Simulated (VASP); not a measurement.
# V (Im-3m) in VASP: a series of runs, part 2 of 2

VASP 6.6.1. Earlier steps stand in the parts before.

## 3. Single point, PBE

INCAR reads:

```
SYSTEM = V
PREC = Accurate
ENCUT = 500
EDIFF = 1E-6
ISMEAR = 0
SIGMA = 0.1
LREAL = .FALSE.
LASPH = .TRUE.
NELM = 120
ALGO = Normal
ISIF = 2
LWAVE = .FALSE.
LCHARG = .FALSE.
GGA = PE
NBANDS = 12
GGA_COMPAT = .FALSE.
```

KPOINTS reads:

```
Automatic mesh
0
G
  16 16 16
  0 0 0
```

POSCAR reads:

```
V
1.0
   -1.5143500000      1.5143500000      1.5143500000
    1.5143500000     -1.5143500000      1.5143500000
    1.5143500000      1.5143500000     -1.5143500000
V
1
Direct
    0.0000000000      0.0000000000      0.0000000000
```

Potentials or basis: VASP PAW PBE potentials, release 64 (V_sv).

Run with:

```sh
> cat potpaw_PBE.64/V_sv/POTCAR > POTCAR
> mpirun -np 1 vasp_std > vasp.out
```

OUTCAR:

```text
SYSTEM = V
   PREC = Accurate
   ENCUT = 500
   EDIFF = 1E-6
   ISMEAR = 0
   LREAL = .FALSE.
   LASPH = .TRUE.
   NELM = 120
   ISIF = 2
   GGA = PE

 ion  position               nearest neighbor table
   1  0.000  0.000  0.000-

  LATTYP: Found a body centered cubic cell.
 ALAT       =     3.0287000000

  Lattice vectors:

 A1 = (  -1.5143500000,   1.5143500000,   1.5143500000)
 A2 = (   1.5143500000,  -1.5143500000,   1.5143500000)
 A3 = (   1.5143500000,   1.5143500000,  -1.5143500000)

Analysis of symmetry for initial positions (statically):
=====================================================================
 Subroutine PRICEL returns:
 Original cell was already a primitive cell.

 Routine SETGRP: Setting up the symmetry group for a
 body centered cubic supercell.

 Subroutine GETGRP returns: Found 48 space group operations
 (whereof 48 operations were pure point group operations)
 out of a pool of 48 trial point group operations.

The static configuration has the point symmetry O_h .

Analysis of symmetry for dynamics (positions and initial velocities):
=====================================================================
 Subroutine PRICEL returns:
 Original cell was already a primitive cell.

 Routine SETGRP: Setting up the symmetry group for a
 body centered cubic supercell.

 Subroutine GETGRP returns: Found 48 space group operations
 (whereof 48 operations were pure point group operations)
 out of a pool of 48 trial point group operations.

The dynamic configuration has the point symmetry O_h .

 Subroutine INISYM returns: Found 48 space group operations
 (whereof 48 operations are pure point group operations),
 and found     1 'primitive' translations

----------------------------------------------------------------------------------------

                                     Primitive cell

  volume of cell :      13.8912

  direct lattice vectors                    reciprocal lattice vectors
    -1.514350000  1.514350000  1.514350000     0.000000000  0.330174662  0.330174662
     1.514350000 -1.514350000  1.514350000     0.330174662  0.000000000  0.330174662
     1.514350000  1.514350000 -1.514350000     0.330174662  0.330174662  0.000000000

  length of vectors
     2.622931140  2.622931140  2.622931140     0.466937486  0.466937486  0.466937486

  position of ions in fractional coordinates (direct lattice)
     0.000000000  0.000000000  0.000000000

  ion indices of the primitive-cell ions
   primitive index   ion index
                 1           1

----------------------------------------------------------------------------------------

 KPOINTS: Automatic mesh

Automatic generation of k-mesh.
 Grid dimensions read from file:
 generate k-points for:   16   16   16

 Generating k-lattice:

  Cartesian coordinates                     Fractional coordinates (reciprocal lattice)
     0.000000000  0.020635916  0.020635916     0.062500000  0.000000000  0.000000000
     0.020635916  0.000000000  0.020635916     0.000000000  0.062500000  0.000000000
     0.020635916  0.020635916  0.000000000     0.000000000  0.000000000  0.062500000

  Length of vectors
     0.029183593  0.029183593  0.029183593

  Shift w.r.t. Gamma in fractional coordinates (k-lattice)
     0.000000000  0.000000000  0.000000000

 Subroutine IBZKPT returns following result:
 ===========================================

 Found    145 irreducible k-points:

 Following reciprocal coordinates:
            Coordinates               Weight
  0.000000  0.000000  0.000000      1.000000
  0.062500  0.000000  0.000000     12.000000
  0.125000  0.000000  0.000000     12.000000
  0.187500  0.000000  0.000000     12.000000
  0.250000  0.000000  0.000000     12.000000
  0.312500  0.000000  0.000000     12.000000
[... 16 lines left out ...]
  0.187500  0.187500  0.000000     24.000000
  0.250000  0.187500 -0.000000     48.000000
 [... further k-points ...]
   k-points           NKPTS =    145   k-points in BZ     NKDIM =    145   number of bands    NBANDS=     12
   number of dos      NEDOS =    301   number of ions     NIONS =      1
   total plane-waves  NPLWV =   8000
   dimension x,y,z NGX =    20 NGY =   20 NGZ =   20
   dimension x,y,z NGXF=    40 NGYF=   40 NGZF=   40
   ions per type =               1
   NGX,Y,Z   is equivalent  to a cutoff of  12.68, 12.68, 12.68 a.u.
   NGXF,Y,Z  is equivalent  to a cutoff of  25.35, 25.35, 25.35 a.u.
 SYSTEM =  V
   PREC   = accura    normal or accurate (medium, high low for compatibility)
   ISTART =      0    job   : 0-new  1-cont  2-samecut
   ICHARG =      2    charge: 1-file 2-atom 10-const
   ISPIN  =      1    spin polarized calculation?
   LNONCOLLINEAR =      F non collinear calculations
   LSORBIT =      F    spin-orbit coupling
   LASPH  =      T    aspherical Exc in radial PAW
   ENCUT  =  500.0 eV  36.75 Ry    6.06 a.u.   4.78  4.78  4.78*2*pi/ulx,y,z
   NELM   =    120;   NELMIN=  2; NELMDL= -5     # of ELM steps
   EDIFF  = 0.1E-05   stopping-criterion for ELM
   LREAL  =      F    real-space projection
   EDIFFG = 0.1E-04   stopping-criterion for IOM
   NSW    =      0    number of steps for IOM
   IBRION =     -1    ionic relax: 0-MD 1-quasi-New 2-CG
   NFREE  =      0    steps in history (QN), initial steepest desc. (CG)
   ISIF   =      2    stress and relaxation
   ISYM   =      2    0-nonsym 1-usesym 2-fastsym
   POTIM  = 0.5000    time-step for ionic-motion
   TEBEG  =    0.0;   TEEND  =   0.0 temperature during run
   PSTRESS=    0.0 pullay stress
   NELECT =      13.0000    total number of electrons
   NUPDOWN=      -1.0000    fix difference up-down
   EMIN   =  10.00;   EMAX   =-10.00  energy-range for DOS
   EFERMI =   0.00;   METHOD = LEGACY
   ISMEAR =     0;   SIGMA  =   0.10  broadening in eV -4-tet -1-fermi 0-gaus
   EFERMI_NEDOS =   21; number of points for ismear=-14 and -15
   IALGO  =     38    algorithm
   IMIX   =      4    mixing-type and parameters
     AMIX     =   0.40;   BMIX     =  1.00
     AMIX_MAG =   1.60;   BMIX_MAG =  1.00
  volume/ion in A,a.u.               =      13.89        93.74
  Fermi-wavevector in a.u.,A,eV,Ry     =   1.601313  3.026044 34.888125  2.564205
  Thomas-Fermi vector in A             =   2.698311
   LORBIT       =      0    0 simple, 1 ext, 2 COOP (PROOUT), +10 PAW based schemes
   GGA     = PE    functional components
   LHFCALC =     F    Hartree Fock is set to
   AEXX    =    0.0000 exact exchange contribution
   IVDW    =     0    specifies the selected vdW correction
   LEPSILON=     F    determine dielectric tensor
   LRPA    =     F    only Hartree local field effects (RPA)
 non-spin polarized calculation
 Gauss-broadening in eV      SIGMA  =   0.10
  energy-cutoff  :      500.00
  volume of cell :       13.89
 maximum number of plane-waves:       370
   NGX =  9   NGY =  9   NGZ =  9

 number of electron      12.9999997 magnetization

 Free energy of the ion-electron system (eV)
  ---------------------------------------------------
  ext. energy  EPLUGINS =         0.00000000
  ---------------------------------------------------
  free energy    TOTEN  =        -8.98726007 eV

  energy without entropy =       -8.97640630  energy(sigma->0) =       -8.98183319

 E-fermi :   9.3220     XC(G=0): -12.7398

 val. band max:        9.3073129617   @ k =   0.2500   0.0000   0.0000
 cond. band min:       9.3226996456   @ k =  -0.1875   0.1875   0.0625
 fundamental gap:      0.0153866839
 Fermi energy:         9.3220203964

 k-point     1 :       0.0000    0.0000    0.0000
  band No.  band energies     occupation
      1     -54.4397      2.00000
      2     -27.7876      2.00000
      3     -27.7876      2.00000
      4     -27.7876      2.00000
      5       2.8106      2.00000
      6       9.7256      0.00000
      7       9.7256      0.00000
      8       9.7256      0.00000
      9      11.6578      0.00000
     10      11.6578      0.00000
     11      29.5735      0.00000
     12      29.5735      0.00000
[... 331 lines left out ...]
 k-point    24 :       0.2500    0.1875   -0.0000
  band No.  band energies     occupation
      1     -54.2854      2.00000
      2     -28.4228      2.00000
      3     -28.0454      2.00000
      4     -27.8557      2.00000
      5       6.6848      2.00000
      6       8.4069      2.00000
      7       8.8745      2.00000
      8      11.3274      0.00000
      9      12.0652      0.00000
     10      13.4160      0.00000
     11      22.3602      0.00000
     12      23.6764      0.00000

 [... further k-points ...]

------------------------ aborting loop because EDIFF is reached ----------------------------------------

  FORCE on cell =-STRESS in cart. coord.  units (eV):
  Direction    XX          YY          ZZ          XY          YZ          ZX
  --------------------------------------------------------------------------------------
  -------------------------------------------------------------------------------------
  Total       -0.4454024     -0.4454024     -0.4454024      0.0000000      0.0000000     -0.0000000
  in kB      -51.3717495    -51.3717495    -51.3717495      0.0000000      0.0000000     -0.0000000
  external PRESSURE =     -51.3717495 kB  Pullay stress =       0.0000000 kB

 VOLUME and BASIS-vectors are now :
 -----------------------------------------------------------------------------
  energy-cutoff  :      500.00
  volume of cell :       13.89
      direct lattice vectors                 reciprocal lattice vectors
    -1.514350000  1.514350000  1.514350000     0.000000000  0.330174662  0.330174662
     1.514350000 -1.514350000  1.514350000     0.330174662  0.000000000  0.330174662
     1.514350000  1.514350000 -1.514350000     0.330174662  0.330174662  0.000000000

 POSITION                                       TOTAL-FORCE (eV/Angst)
 -----------------------------------------------------------------------------------
      0.00000      0.00000      0.00000         0.000000      0.000000      0.000000
 -----------------------------------------------------------------------------------
    total drift:                                0.000000     -0.000000      0.000000

  FREE ENERGIE OF THE ION-ELECTRON SYSTEM (eV)
  ---------------------------------------------------
  free  energy   TOTEN  =        -8.9872600746 eV

  energy  without entropy=       -8.9764062976  energy(sigma->0) =       -8.98183319
```

stdout:

```text
POSCAR found type information on POSCAR V
 POSCAR found :  1 types and       1 ions
 scaLAPACK will be used
 LDA part: xc-table for (Slater+PW92), standard interpolation
 POSCAR, INCAR and KPOINTS ok, starting setup
 FFT: planning ... GRIDC
 FFT: planning ... GRID_SOFT
 FFT: planning ... GRID
 WAVECAR not read
 entering main loop
```

Wall time 17 s (1 thread of Intel Xeon 8481C, shared host); peak memory 0.14 GiB.

Results:

```
Free energy            : -8.9873 eV
Pressure               : -5.1 GPa
Band gap on the k mesh : zero (an odd number of electrons rules out a gap without spin polarisation)
```

Caveat: the cell stands under tension.

## 4. Single point, PBE

INCAR reads:

```
PREC = Accurate
ENCUT = 500
EDIFF = 1E-6
ISMEAR = 0
SIGMA = 0.1
LREAL = False
LASPH = True
NELM = 120
ALGO = Normal
ISIF = 2
LWAVE = False
LCHARG = False
GGA = PE
NBANDS = 12
GGA_COMPAT = False
```

KPOINTS reads:

```
regular mesh
0
Gamma
  6 6 6
```

POSCAR is that of step 3.

Run with:

```sh
> cat potpaw_PBE.64/V_sv/POTCAR > POTCAR
> mpirun -np 1 vasp_std > vasp.out
```

Run time: 4.9 s. Hardware: 1 thread of Intel Xeon 8481C, shared host; peak memory 0.12 GiB.

It converged, with:

- Free energy: -8.9317 eV
- Pressure: -3.4 GPa
- Band gap on the k mesh: zero (an odd number of electrons rules out a gap without spin polarisation)

Levels at points of the mesh, in eV from the Fermi level:
```tsv
k point	band 2	band 3	band 4	band 5	band 6	band 7	band 8	band 9	band 10	band 11
(0.00, 0.00, 0.00)	-37.11	-37.11	-37.11	-6.47	0.41	0.41	0.41	2.34	2.34	20.29
(0.50, 0.00, 0.00)	-37.92	-37.37	-37.12	-3.04	-1.06	1.58	2.34	2.68	3.95	9.81
(0.50, 0.50, 0.50)	-37.67	-37.67	-37.67	-2.83	-2.83	3.58	3.58	3.58	9.96	9.96
```

Caveat: the k points lie up to 0.49 Å⁻¹ apart, too coarse for converged energies and pressures of a metal.

## 5. Single point, PBE, collinear spin, ferromagnetic start

INCAR reads:

```
ALGO = Normal
EDIFF = 1E-6
ENCUT = 500
GGA = PE
GGA_COMPAT = F
ISIF = 2
ISMEAR = 0
ISPIN = 2
LASPH = T
LCHARG = T
LELF = T
LMAXMIX = 4
LORBIT = 11
LREAL = F
LVHAR = T
LWAVE = F
MAGMOM = 1
NBANDS = 16
NELM = 200
PREC = Accurate
SIGMA = 0.1
```

KPOINTS reads:

```
k-points
0
Gamma
  8 8 8
```

POSCAR is that of step 4.

Potentials or basis: VASP PAW PBE potentials, release 64 (V_sv).

Run with:

```sh
> cat potpaw_PBE.64/V_sv/POTCAR > POTCAR
> mpirun -np 1 vasp_std > vasp.out
```

OUTCAR:

```text
EDIFF = 1E-6
   ENCUT = 500
   GGA = PE
   ISIF = 2
   ISMEAR = 0
   ISPIN = 2
   LASPH = T
   LORBIT = 11
   LREAL = F
   NELM = 200
   PREC = Accurate

 ion  position               nearest neighbor table
   1  0.000  0.000  0.000-

  LATTYP: Found a body centered cubic cell.
 ALAT       =     3.0287000000

  Lattice vectors:

 A1 = (  -1.5143500000,   1.5143500000,   1.5143500000)
 A2 = (   1.5143500000,  -1.5143500000,   1.5143500000)
[... 1120 lines left out ...]
  -------------------------------------------------------------------------------------
  Total       -0.5542007     -0.5542007     -0.5542007     -0.0000000     -0.0000000      0.0000000
  in kB      -63.9203132    -63.9203132    -63.9203132     -0.0000000     -0.0000000      0.0000000
  external PRESSURE =     -63.9203132 kB  Pullay stress =       0.0000000 kB

 VOLUME and BASIS-vectors are now :
 -----------------------------------------------------------------------------
  energy-cutoff  :      500.00
  volume of cell :       13.89
      direct lattice vectors                 reciprocal lattice vectors
    -1.514350000  1.514350000  1.514350000     0.000000000  0.330174662  0.330174662
     1.514350000 -1.514350000  1.514350000     0.330174662  0.000000000  0.330174662
     1.514350000  1.514350000 -1.514350000     0.330174662  0.330174662  0.000000000

 POSITION                                       TOTAL-FORCE (eV/Angst)
 -----------------------------------------------------------------------------------
      0.00000      0.00000      0.00000         0.000000      0.000000     -0.000000
 -----------------------------------------------------------------------------------
    total drift:                                0.000000     -0.000000     -0.000000

  FREE ENERGIE OF THE ION-ELECTRON SYSTEM (eV)
  ---------------------------------------------------
  free  energy   TOTEN  =        -8.9994768845 eV

  energy  without entropy=       -8.9885123181  energy(sigma->0) =       -8.99399460

 total charge

# of ion       s       p       d       tot
------------------------------------------
    1        2.333   6.203   3.073  11.608

 magnetization (x)

# of ion       s       p       d       tot
------------------------------------------
    1        0.000   0.000   0.000   0.000
```

OSZICAR:

```text
N       E                     dE             d eps       ncg     rms          rms(c)
DAV:   1     0.899464901222E+02    0.89946E+02   -0.64700E+03  1872   0.896E+02
DAV:   2    -0.884890300569E+01   -0.98795E+02   -0.95103E+02  1992   0.267E+02
DAV:   3    -0.102982795278E+02   -0.14494E+01   -0.14479E+01  2128   0.353E+01
DAV:   4    -0.103040566676E+02   -0.57771E-02   -0.57771E-02  2168   0.233E+00
DAV:   5    -0.103041076110E+02   -0.50943E-04   -0.50942E-04  2168   0.205E-01    0.179E+01
DAV:   6    -0.900636118140E+01    0.12977E+01   -0.16432E+00  1928   0.224E+01    0.172E+00
DAV:   7    -0.900376800228E+01    0.25932E-02   -0.50087E-02  2000   0.212E+00    0.121E+00
DAV:   8    -0.899817091169E+01    0.55971E-02   -0.45454E-03  2096   0.808E-01    0.880E-01
DAV:   9    -0.899913815103E+01   -0.96724E-03   -0.11511E-03  2048   0.368E-01    0.109E-01
DAV:  10    -0.899936598311E+01   -0.22783E-03   -0.25933E-04  2024   0.152E-01    0.631E-02
DAV:  11    -0.899944191194E+01   -0.75929E-04   -0.72146E-05  2096   0.643E-02    0.272E-02
DAV:  12    -0.899946454545E+01   -0.22634E-04   -0.10429E-05  2064   0.253E-02    0.178E-02
DAV:  13    -0.899946970809E+01   -0.51626E-05   -0.10058E-06  1448   0.779E-03    0.129E-02
DAV:  14    -0.899947652013E+01   -0.68120E-05   -0.76375E-06  2096   0.162E-02    0.236E-03
DAV:  15    -0.899947688446E+01   -0.36433E-06   -0.41274E-07  1008   0.405E-03
   1 F= -.89994769E+01 E0= -.89939946E+01  d E =-.109646E-01  mag=     0.0001
```

Wall time 19 s (1 thread of Intel Xeon (Emerald Rapids), shared host); peak memory 0.13 GiB.

What came out:

| Quantity | Value |
| --- | --- |
| Free energy | -8.9995 eV |
| Pressure | -6.4 GPa |
| Net moment | 0.00 μB per cell |
| Valence electrons inside the program's atomic spheres | V 11.61 |

Levels at points of the mesh, in eV from the Fermi level:
Spin up:
```csv
k point,band 2,band 3,band 4,band 5,band 6,band 7,band 8,band 9,band 10,band 11
"(0.00, 0.00, 0.00)",-37.09,-37.09,-37.09,-6.55,0.41,0.41,0.41,2.34,2.34,20.21
"(0.50, 0.00, 0.00)",-37.91,-37.35,-37.09,-3.08,-1.07,1.51,2.34,2.69,3.96,9.79
"(0.50, 0.50, 0.50)",-37.65,-37.65,-37.65,-2.87,-2.87,3.59,3.59,3.59,9.89,9.89
```
Spin down:
| k point | band 2 | band 3 | band 4 | band 5 | band 6 | band 7 | band 8 | band 9 | band 10 | band 11 |
| --- | --- | --- | --- | --- | --- | --- | --- | --- | --- | --- |
| (0.00, 0.00, 0.00) | -37.09 | -37.09 | -37.09 | -6.55 | 0.41 | 0.41 | 0.41 | 2.34 | 2.34 | 20.21 |
| (0.50, 0.00, 0.00) | -37.91 | -37.35 | -37.09 | -3.08 | -1.07 | 1.51 | 2.34 | 2.69 | 3.96 | 9.79 |
| (0.50, 0.50, 0.50) | -37.65 | -37.65 | -37.65 | -2.87 | -2.87 | 3.59 | 3.59 | 3.59 | 9.89 | 9.89 |

Caveat: the k points lie up to 0.37 Å⁻¹ apart; the moments typed at the start vanished in this run.

## 6. Single point, PBE

INCAR reads:

```
PREC     = Accurate       # precision mode
ENCUT    = 500            # plane-wave cutoff, eV
EDIFF    = 1E-6           # SCF threshold, eV
ISMEAR   = 0              # smearing method
SIGMA    = 0.1            # smearing width, eV
LREAL    = F              # projectors in reciprocal space
LASPH    = T              # aspherical terms in the spheres
NELM     = 120            # most SCF steps
ALGO     = Normal         # electronic algorithm
ISIF     = 2              # what is computed and relaxed
LWAVE    = F              # write WAVECAR
LCHARG   = T              # write CHGCAR
GGA      = PE             # functional
LELF     = T              # ELF
LVHAR    = T            
NBANDS   = 12             # bands
GGA_COMPAT= F
```

KPOINTS reads:

```
regular mesh
0
Gamma
  16 16 16
```

POSCAR is that of step 5.

Potentials or basis: VASP PAW PBE potentials, release 64 (V_sv).

Run with:

```sh
> cat potpaw_PBE.64/V_sv/POTCAR > POTCAR
> mpirun -np 1 vasp_std > vasp.out
```

Wall time 15 s (1 thread of Intel Xeon (Emerald Rapids), shared host); peak memory 0.14 GiB.

It converged, with:

```
Free energy            : -8.9873 eV
Pressure               : -5.1 GPa
Band gap on the k mesh : zero (an odd number of electrons rules out a gap without spin polarisation)
```

Levels at points of the mesh, in eV from the Fermi level:
```
           k point  band 3  band 4  band 5  band 6  band 7  band 8  band 9  band 10
(0.00, 0.00, 0.00)  -37.11  -37.11   -6.51    0.40    0.40    0.40    2.34     2.34
(0.50, 0.00, 0.00)  -37.37  -37.12   -3.07   -1.07    1.54    2.33    2.67     3.95
(0.50, 0.50, 0.50)  -37.67  -37.67   -2.85   -2.85    3.57    3.57    3.57     9.92
```

Caveat: the cell stands under tension.

## 7. Overview

| spin | k mesh | gap on the mesh (eV) | pressure (GPa) |
| --- | --- | --- | --- |
| off | 14 × 14 × 14 | none | -5.4 |
| off | 16 × 16 × 16 | none | -5.1 |
| off | 6 × 6 × 6 | none | -3.4 |
| collinear, ferromagnetic start | 8 × 8 × 8 | none | -6.4 |

Alike in all rows: task single point; level PBE; potentials or basis VASP PAW PBE potentials, release 64 (V_sv); cell as given; cutoff (eV) 500; smearing gaussian 0.1 eV.

Caveats: some runs use coarse meshes; the cell stands under tension (at least some runs); the moments typed at the start vanished in this run (at least some runs).

Total energies depend on the potentials used, so only differences within one code and one set of settings carry meaning.

The gap in the log of VASP goes by the Fermi energy; the results here count the filled bands.